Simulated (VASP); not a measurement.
# GaP (Imm2) in VASP: notebook

GaP is run at these levels: PBE; tasks: single point.

All numbers are computed with VASP 6.6.1; they aren't measurements. Logs are shortened: lines on timing, memory, paths and dates and some standing lists are left out, and cuts for length are marked.

## 1. The cell of the first run

The structure is orthorhombic, space group Imm2 (No. 44). The conventional cell has a = 3.841 Å, b = 3.867 Å, c = 5.450 Å, α = 90.00°, β = 90.00°, γ = 90.00°. Within 3.1 Å of Ga (site symmetry mm2) lie 4 P at 2.35 to 2.37 Å. P (site symmetry mm2) has 4 Ga at 2.35 to 2.37 Å within 3.1 Å.

## 2. Single point, PBE

Contents of INCAR:

```
PREC     = Accurate       # precision mode
ENCUT    = 500            # plane-wave cutoff, eV
EDIFF    = 1E-6           # SCF threshold, eV
ISMEAR   = -1             # smearing method
SIGMA    = 0.05           # smearing width, eV
LREAL    = F              # projectors in reciprocal space
LASPH    = T              # aspherical terms in the spheres
NELM     = 120            # most SCF steps
ALGO     = Normal         # electronic algorithm
ISIF     = 2              # what is computed and relaxed
LWAVE    = F              # write WAVECAR
LCHARG   = T              # write CHGCAR
GGA      = PE             # functional
LELF     = T              # ELF
LVHAR    = T            
NBANDS   = 16             # bands
GGA_COMPAT= F
```

Contents of KPOINTS:

```
regular mesh
0
Gamma
  6 6 6
```

Contents of POSCAR:

```
GaP
1.0
   -0.0090841667      2.7252500000      2.7252500000
    2.7252500000     -0.0090841667      2.7252500000
    2.7161658333      2.7161658333      0.0000000000
Ga P
1 1
Direct
    0.0000000000      0.0000000000      0.0000000000
    0.2500000000      0.2500000000      0.2500000000
```

Potentials or basis: VASP PAW PBE potentials, release 64 (Ga_d, P).

Run with:

```console
> cat potpaw_PBE.64/Ga_d/POTCAR potpaw_PBE.64/P/POTCAR > POTCAR
> mpirun -np 1 vasp_std > vasp.out
```

OUTCAR:

```text
PREC = Accurate
   ENCUT = 500
   EDIFF = 1E-6
   ISMEAR = -1
   LREAL = F
   LASPH = T
   NELM = 120
   ISIF = 2
   GGA = PE

 ion  position               nearest neighbor table
   1  0.000  0.000  0.000-   2 2.35   2 2.35   2 2.37   2 2.37
   2  0.250  0.250  0.250-   1 2.35   1 2.35   1 2.37   1 2.37

  LATTYP: Found a body centered orthorhombic cell.
 ALAT       =     3.8412385591
 B/A-ratio  =     1.0066889632
 C/A-ratio  =     1.4189433736

  Lattice vectors:

 A1 = (   0.0090841667,  -2.7252500000,  -2.7252500000)
 A2 = (  -0.0090841667,   2.7252500000,  -2.7252500000)
 A3 = (   2.7252500000,  -0.0090841667,   2.7252500000)

Analysis of symmetry for initial positions (statically):
=====================================================================
 Subroutine PRICEL returns:
 Original cell was already a primitive cell.

 Routine SETGRP: Setting up the symmetry group for a
 body centered orthorhombic supercell.

 Subroutine GETGRP returns: Found  4 space group operations
 (whereof  4 operations were pure point group operations)
 out of a pool of  8 trial point group operations.

The static configuration has the point symmetry C_2v.

Analysis of symmetry for dynamics (positions and initial velocities):
=====================================================================
 Subroutine PRICEL returns:
 Original cell was already a primitive cell.

 Routine SETGRP: Setting up the symmetry group for a
 body centered orthorhombic supercell.

 Subroutine GETGRP returns: Found  4 space group operations
 (whereof  4 operations were pure point group operations)
 out of a pool of  8 trial point group operations.

The dynamic configuration has the point symmetry C_2v.

 Subroutine INISYM returns: Found  4 space group operations
 (whereof  4 operations are pure point group operations),
 and found     1 'primitive' translations

----------------------------------------------------------------------------------------

                                     Primitive cell

  volume of cell :      40.4803

  direct lattice vectors                    reciprocal lattice vectors
[... 80 lines left out ...]
   ICHARG =      2    charge: 1-file 2-atom 10-const
   ISPIN  =      1    spin polarized calculation?
   LNONCOLLINEAR =      F non collinear calculations
   LSORBIT =      F    spin-orbit coupling
   LASPH  =      T    aspherical Exc in radial PAW
   ENCUT  =  500.0 eV  36.75 Ry    6.06 a.u.   7.03  7.03  7.00*2*pi/ulx,y,z
   NELM   =    120;   NELMIN=  2; NELMDL= -5     # of ELM steps
   EDIFF  = 0.1E-05   stopping-criterion for ELM
   LREAL  =      F    real-space projection
   EDIFFG = 0.1E-04   stopping-criterion for IOM
   NSW    =      0    number of steps for IOM
   IBRION =     -1    ionic relax: 0-MD 1-quasi-New 2-CG
   NFREE  =      0    steps in history (QN), initial steepest desc. (CG)
   ISIF   =      2    stress and relaxation
   ISYM   =      2    0-nonsym 1-usesym 2-fastsym
   POTIM  = 0.5000    time-step for ionic-motion
   TEBEG  =    0.0;   TEEND  =   0.0 temperature during run
   PSTRESS=    0.0 pullay stress
   NELECT =      18.0000    total number of electrons
   NUPDOWN=      -1.0000    fix difference up-down
   EMIN   =  10.00;   EMAX   =-10.00  energy-range for DOS
   EFERMI =   0.00;   METHOD = LEGACY
   ISMEAR =    -1;   SIGMA  =   0.05  broadening in eV -4-tet -1-fermi 0-gaus
   EFERMI_NEDOS =   21; number of points for ismear=-14 and -15
   IALGO  =     38    algorithm
   IMIX   =      4    mixing-type and parameters
     AMIX     =   0.40;   BMIX     =  1.00
     AMIX_MAG =   1.60;   BMIX_MAG =  1.00
  volume/ion in A,a.u.               =      20.24       136.59
  Fermi-wavevector in a.u.,A,eV,Ry     =   1.249542  2.361292 21.243534  1.561356
  Thomas-Fermi vector in A             =   2.383578
   LORBIT       =      0    0 simple, 1 ext, 2 COOP (PROOUT), +10 PAW based schemes
   GGA     = PE    functional components
   LHFCALC =     F    Hartree Fock is set to
   AEXX    =    0.0000 exact exchange contribution
   IVDW    =     0    specifies the selected vdW correction
   LEPSILON=     F    determine dielectric tensor
   LRPA    =     F    only Hartree local field effects (RPA)
 non-spin polarized calculation
  energy-cutoff  :      500.00
  volume of cell :       40.48
 maximum number of plane-waves:      1040
   NGX = 13   NGY = 13   NGZ = 13

 number of electron      18.0000016 magnetization

 Free energy of the ion-electron system (eV)
  ---------------------------------------------------
  ext. energy  EPLUGINS =         0.00000000
  ---------------------------------------------------
  free energy    TOTEN  =        -9.10175184 eV

  energy without entropy =       -9.10175184  energy(sigma->0) =       -9.10175184

 E-fermi :   5.4621     XC(G=0):  -9.8301

 val. band max:        4.6695787513   @ k =   0.0000   0.0000   0.0000
 cond. band min:       6.3002361094   @ k =   0.5000   0.5000   0.0000
 fundamental gap:      1.6306573581
 Fermi energy:         5.4621481707

 k-point     1 :       0.0000    0.0000    0.0000
  band No.  band energies     occupation
      1      -9.9000      2.00000
      2      -9.8992      2.00000
      3      -9.8984      2.00000
      4      -9.7997      2.00000
      5      -9.7997      2.00000
      6      -7.8342      2.00000
[... 433 lines left out ...]
      3      -9.8414      2.00000
      4      -9.8243      2.00000
      5      -9.7832      2.00000
      6      -5.2026      2.00000
[... 8 lines left out ...]
     15      16.5778      0.00000
     16      17.9150      0.00000

 [... further k-points ...]

------------------------ aborting loop because EDIFF is reached ----------------------------------------

  FORCE on cell =-STRESS in cart. coord.  units (eV):
  Direction    XX          YY          ZZ          XY          YZ          ZX
  --------------------------------------------------------------------------------------
  -------------------------------------------------------------------------------------
  Total        0.6182555      0.6182555      0.6177103      0.1527116      0.0000000      0.0000000
  in kB       24.4700218     24.4700218     24.4484437      6.0441934      0.0000000      0.0000000
  external PRESSURE =      24.4628291 kB  Pullay stress =       0.0000000 kB

 VOLUME and BASIS-vectors are now :
 -----------------------------------------------------------------------------
  energy-cutoff  :      500.00
  volume of cell :       40.48
      direct lattice vectors                 reciprocal lattice vectors
    -0.009084167  2.725250000  2.725250000    -0.182859874  0.182859874  0.183469406
     2.725250000 -0.009084167  2.725250000     0.182859874 -0.182859874  0.183469406
     2.716165833  2.716165833  0.000000000     0.184083017  0.184083017 -0.183469406

 POSITION                                       TOTAL-FORCE (eV/Angst)
 -----------------------------------------------------------------------------------
      0.00000      0.00000      0.00000        -0.000000     -0.000000     -0.051438
      1.35808      1.35808      1.36262         0.000000      0.000000      0.051438
 -----------------------------------------------------------------------------------
    total drift:                                0.000001      0.000001     -0.000101

  FREE ENERGIE OF THE ION-ELECTRON SYSTEM (eV)
  ---------------------------------------------------
  free  energy   TOTEN  =        -9.1017518432 eV

  energy  without entropy=       -9.1017518380  energy(sigma->0) =       -9.10175184
```

OSZICAR:

```text
N       E                     dE             d eps       ncg     rms          rms(c)
DAV:   1     0.793201836846E+02    0.79320E+02   -0.88214E+03  1560   0.158E+03
DAV:   2    -0.314827173489E+01   -0.82468E+02   -0.78164E+02  1672   0.311E+02
DAV:   3    -0.927395983378E+01   -0.61257E+01   -0.61070E+01  1784   0.651E+01
DAV:   4    -0.937338084334E+01   -0.99421E-01   -0.99400E-01  1888   0.896E+00
DAV:   5    -0.937511413297E+01   -0.17333E-02   -0.17332E-02  1816   0.106E+00    0.425E+00
DAV:   6    -0.912852280661E+01    0.24659E+00   -0.38019E-01  2296   0.105E+01    0.282E+00
DAV:   7    -0.910082426563E+01    0.27699E-01   -0.96471E-02  2000   0.209E+00    0.112E+00
DAV:   8    -0.910119519767E+01   -0.37093E-03   -0.13718E-02  1704   0.141E+00    0.200E-01
DAV:   9    -0.910160659319E+01   -0.41140E-03   -0.13427E-03  1888   0.504E-01    0.804E-02
DAV:  10    -0.910167979938E+01   -0.73206E-04   -0.11335E-04  2128   0.119E-01    0.393E-02
DAV:  11    -0.910175217518E+01   -0.72376E-04   -0.98017E-05  1744   0.817E-02    0.512E-03
DAV:  12    -0.910175184323E+01    0.33195E-06   -0.27607E-06  1728   0.210E-02
   1 F= -.91017518E+01 E0= -.91017518E+01  d E =-.523549E-08
```

Wall time 58 s (1 thread of AMD EPYC 7R13, shared host); peak memory 0.14 GiB.

What came out:

```yaml
Free_energy: -9.1018 eV
Pressure: 2.4 GPa
Largest_force: 0.051 eV/Å
Band_gap_on_the_k_mesh: 1.63 eV (least direct gap 1.81 eV)
```

Forces in eV/Å, atoms in the order of the input:
```
Ga   0.000  0.000 -0.051
P    0.000  0.000  0.051
```

A k mesh can miss the band edges. Expect the measured gap to be larger: semilocal functionals such as PBE lack the derivative discontinuity.

## 3. Single point, PBE

Contents of INCAR:

```
PREC = Accurate ; ENCUT = 500
EDIFF = 1E-6 ; ISMEAR = -1
SIGMA = 0.05 ; LREAL = F
LASPH = T ; NELM = 120
ALGO = Normal ; ISIF = 2
LWAVE = F ; LCHARG = T
GGA = PE ; LELF = T
LVHAR = T ; NBANDS = 16
GGA_COMPAT = F
```

KPOINTS is that of step 2.

Contents of POSCAR:

```
GaP
1.0
   -0.0045420833      2.7252500000      2.7252500000
    2.7252500000     -0.0045420833      2.7252500000
    2.7207079167      2.7207079167      0.0000000000
Ga P
1 1
Direct
    0.0000000000      0.0000000000      0.0000000000
    0.2500000000      0.2500000000      0.2500000000
```

Potentials or basis: VASP PAW PBE potentials, release 64 (Ga_d, P).

Run with:

```console
> cat potpaw_PBE.64/Ga_d/POTCAR potpaw_PBE.64/P/POTCAR > POTCAR
> mpirun -np 1 vasp_std > vasp.out
```

Wall time 59 s (1 thread of AMD EPYC 7R13, shared host); peak memory 0.14 GiB.

The run converged. Its results:

```yaml
Free_energy: -9.1021 eV
Pressure: 2.4 GPa
Largest_force: 0.026 eV/Å
Band_gap_on_the_k_mesh: 1.64 eV (least direct gap 1.82 eV)
```

Forces in eV/Å, atoms in the order of the input:
```
Ga   0.000  0.000 -0.026
P    0.000  0.000  0.026
```

Stress tensor (GPa, compression positive):
```
2.44 0.30 0.00
0.30 2.44 0.00
0.00 0.00 2.44
```

Levels at points of the mesh, in eV from the valence-band top:
| k point | band 7 | band 8 | band 9 | band 10 | band 11 | band 12 |
| --- | --- | --- | --- | --- | --- | --- |
| (0.00, 0.00, 0.00) | -0.01 | -0.01 | 0.00 | 1.82 | 3.86 | 3.88 |
| (0.50, 0.00, 0.00) | -6.64 | -1.12 | -1.12 | 1.68 | 4.71 | 4.73 |
| (0.50, 0.50, 0.00) | -6.76 | -2.71 | -2.67 | 1.64 | 1.82 | 10.58 |
| (0.00, 0.00, 0.50) | -6.64 | -1.13 | -1.13 | 1.65 | 4.69 | 4.72 |
| (0.50, 0.00, 0.50) | -6.76 | -2.69 | -2.69 | 1.65 | 1.81 | 10.59 |

## 4. Single point, PBE

Contents of INCAR:

```
SYSTEM = GaP
PREC = Accurate ; ENCUT = 500
EDIFF = 1E-6 ; ISMEAR = -1
SIGMA = 0.05 ; LREAL = .False.
LASPH = .True. ; NELM = 120
ALGO = Normal ; ISIF = 2
LWAVE = .False. ; LCHARG = .True.
GGA = PE ; LELF = .True.
LVHAR = .True. ; NBANDS = 16
GGA_COMPAT = .False.
```

Contents of KPOINTS:

```
Automatic mesh
0
Gamma
  6 6 6
  0 0 0
```

Contents of POSCAR:

```
GaP
1.0
    0.0045420833      2.7252500000      2.7252500000
    2.7252500000      0.0045420833      2.7252500000
    2.7297920833      2.7297920833      0.0000000000
Ga P
1 1
Direct
    0.0000000000      0.0000000000      0.0000000000
    0.2500000000      0.2500000000      0.2500000000
```

Run with:

```console
> cat potpaw_PBE.64/Ga_d/POTCAR potpaw_PBE.64/P/POTCAR > POTCAR
> mpirun -np 1 vasp_std > vasp.out
```

Wall time 62 s (1 thread of AMD EPYC 7R13, shared host); peak memory 0.14 GiB.

Results (log left out):

```
Free energy            : -9.1021 eV
Pressure               : 2.4 GPa
Largest force          : 0.026 eV/Å
Band gap on the k mesh : 1.64 eV (least direct gap 1.82 eV)
```

Forces in eV/Å, atoms in the order of the input:
```
Ga   0.000  0.000  0.026
P    0.000  0.000 -0.026
```

Stress tensor (GPa, compression positive):
```
 2.44 -0.30  0.00
-0.30  2.44  0.00
 0.00  0.00  2.44
```

Levels at points of the mesh, in eV from the valence-band top:
| k point | band 6 | band 7 | band 8 | band 9 | band 10 | band 11 | band 12 | band 13 |
| --- | --- | --- | --- | --- | --- | --- | --- | --- |
| (0.00, 0.00, 0.00) | -12.50 | -0.01 | -0.01 | 0.00 | 1.82 | 3.86 | 3.88 | 3.90 |
| (0.50, 0.00, 0.00) | -10.42 | -6.64 | -1.13 | -1.13 | 1.65 | 4.69 | 4.72 | 8.27 |
| (0.50, 0.50, 0.00) | -9.53 | -6.76 | -2.71 | -2.67 | 1.64 | 1.82 | 10.58 | 10.59 |
| (0.00, 0.00, 0.50) | -10.44 | -6.64 | -1.12 | -1.12 | 1.68 | 4.71 | 4.73 | 8.28 |
| (0.50, 0.00, 0.50) | -9.53 | -6.76 | -2.69 | -2.69 | 1.65 | 1.81 | 10.59 | 10.59 |

A k mesh can miss the band edges. A hybrid or GW would open this gap; PBE tends to underestimate it.

## 5. Single point, PBE

Contents of INCAR:

```
SYSTEM = GaP
PREC = Accurate
ENCUT = 500
EDIFF = 1E-6
ISMEAR = -1
SIGMA = 0.05
LREAL = .FALSE.
LASPH = .TRUE.
NELM = 120
ALGO = Normal
ISIF = 2
LWAVE = .FALSE.
LCHARG = .FALSE.
GGA = PE
NBANDS = 16
GGA_COMPAT = .FALSE.
```

Contents of KPOINTS:

```
regular mesh
0
G
  6 6 6
  0 0 0
```

Contents of POSCAR:

```
GaP
1.0
    0.0090841667      2.7252500000      2.7252500000
    2.7252500000      0.0090841667      2.7252500000
    2.7343341667      2.7343341667      0.0000000000
Ga P
1 1
Direct
    0.0000000000      0.0000000000      0.0000000000
    0.2500000000      0.2500000000      0.2500000000
```

Run with:

```console
> cat potpaw_PBE.64/Ga_d/POTCAR potpaw_PBE.64/P/POTCAR > POTCAR
> mpirun -np 1 vasp_std > vasp.out
```

Run time: 59 s. Hardware: 1 thread of AMD EPYC 7R13, shared host; peak memory 0.14 GiB.

The run converged. Its results:

| Property | Result |
| --- | --- |
| Free energy | -9.1018 eV |
| Pressure | 2.4 GPa |
| Largest force | 0.051 eV/Å |
| Band gap on the k mesh | 1.63 eV (least direct gap 1.81 eV) |

Forces in eV/Å, atoms in the order of the input:
```
Ga   0.000  0.000  0.051
P    0.000  0.000 -0.051
```

Stress tensor (GPa, compression positive):
```
 2.45 -0.60  0.00
-0.60  2.45  0.00
 0.00  0.00  2.44
```

Levels at points of the mesh, in eV from the valence-band top:
```tsv
k point	band 6	band 7	band 8	band 9	band 10	band 11	band 12	band 13
(0.00, 0.00, 0.00)	-12.50	-0.02	-0.01	0.00	1.81	3.83	3.88	3.92
(0.50, 0.00, 0.00)	-10.42	-6.65	-1.14	-1.14	1.63	4.67	4.72	8.26
(0.50, 0.50, 0.00)	-9.54	-6.77	-2.73	-2.66	1.63	1.82	10.58	10.59
(0.00, 0.00, 0.50)	-10.46	-6.64	-1.11	-1.11	1.69	4.69	4.75	8.28
(0.50, 0.00, 0.50)	-9.54	-6.77	-2.69	-2.69	1.64	1.81	10.58	10.58
```

## 6. Single point, PBE

Contents of INCAR:

```
PREC = Accurate ; ENCUT = 500
EDIFF = 1E-6 ; ISMEAR = -1
SIGMA = 0.05 ; LREAL = F
LASPH = T ; NELM = 120
ALGO = Normal ; ISIF = 2
LWAVE = F ; LCHARG = F
GGA = PE ; NBANDS = 16
GGA_COMPAT = F
```

Contents of KPOINTS:

```
Automatic mesh
0
Gamma
  6 6 6
```

Contents of POSCAR:

```
GaP
1.0
    0.0136262500      2.7252500000      2.7252500000
    2.7252500000      0.0136262500      2.7252500000
    2.7388762500      2.7388762500      0.0000000000
Ga P
1 1
Direct
    0.0000000000      0.0000000000      0.0000000000
    0.2500000000      0.2500000000      0.2500000000
```

Potentials or basis: VASP PAW PBE potentials, release 64 (Ga_d, P).

Run with:

```console
> cat potpaw_PBE.64/Ga_d/POTCAR potpaw_PBE.64/P/POTCAR > POTCAR
> mpirun -np 1 vasp_std > vasp.out
```

Run time: 59 s. Hardware: 1 thread of AMD EPYC 7R13, shared host; peak memory 0.14 GiB.

Results (log left out):

- Free energy: -9.1011 eV
- Pressure: 2.5 GPa
- Largest force: 0.077 eV/Å
- Band gap on the k mesh: 1.61 eV (least direct gap 1.81 eV)

Forces in eV/Å, atoms in the order of the input:
```
Ga   0.000  0.000  0.077
P    0.000  0.000 -0.077
```

Stress tensor (GPa, compression positive):
```
 2.46 -0.91  0.00
-0.91  2.46  0.00
 0.00  0.00  2.45
```

Levels at points of the mesh, in eV from the valence-band top:
```
           k point  band 7  band 8  band 9  band 10  band 11  band 12
(0.00, 0.00, 0.00)   -0.03   -0.02    0.00     1.81     3.80     3.87
(0.50, 0.00, 0.00)   -6.66   -1.16   -1.16     1.61     4.64     4.72
(0.50, 0.50, 0.00)   -6.77   -2.75   -2.65     1.61     1.82    10.57
(0.00, 0.00, 0.50)   -6.64   -1.11   -1.11     1.70     4.68     4.76
(0.50, 0.00, 0.50)   -6.77   -2.70   -2.70     1.63     1.80    10.56
```

A k mesh can miss the band edges.

## 7. The runs side by side

| cell | gap on the mesh (eV) | pressure (GPa) | largest force (eV/Å) |
| --- | --- | --- | --- |
| a = 3.854, b = 3.854, c = 3.841 Å, angles 60.1, 60.1, 60.2°, 2 atoms | 1.63 | 2.4 | 0.05 |
| a = 3.854, b = 3.854, c = 3.848 Å, angles 60.1, 60.1, 60.1°, 2 atoms | 1.64 | 2.4 | 0.03 |
| a = 3.854, b = 3.854, c = 3.861 Å, angles 59.9, 59.9, 59.9°, 2 atoms | 1.64 | 2.4 | 0.03 |
| a = 3.854, b = 3.854, c = 3.867 Å, angles 59.9, 59.9, 59.8°, 2 atoms | 1.63 | 2.4 | 0.05 |
| a = 3.854, b = 3.854, c = 3.873 Å, angles 59.8, 59.8, 59.7°, 2 atoms | 1.61 | 2.5 | 0.08 |

Alike in all rows: task single point; level PBE; potentials or basis VASP PAW PBE potentials, release 64 (Ga_d, P); no spin polarisation; k mesh 6 × 6 × 6; cutoff (eV) 500; smearing fermi-dirac 0.05 eV.

Total energies depend on the potentials used, so only differences within one code and one set of settings carry meaning.
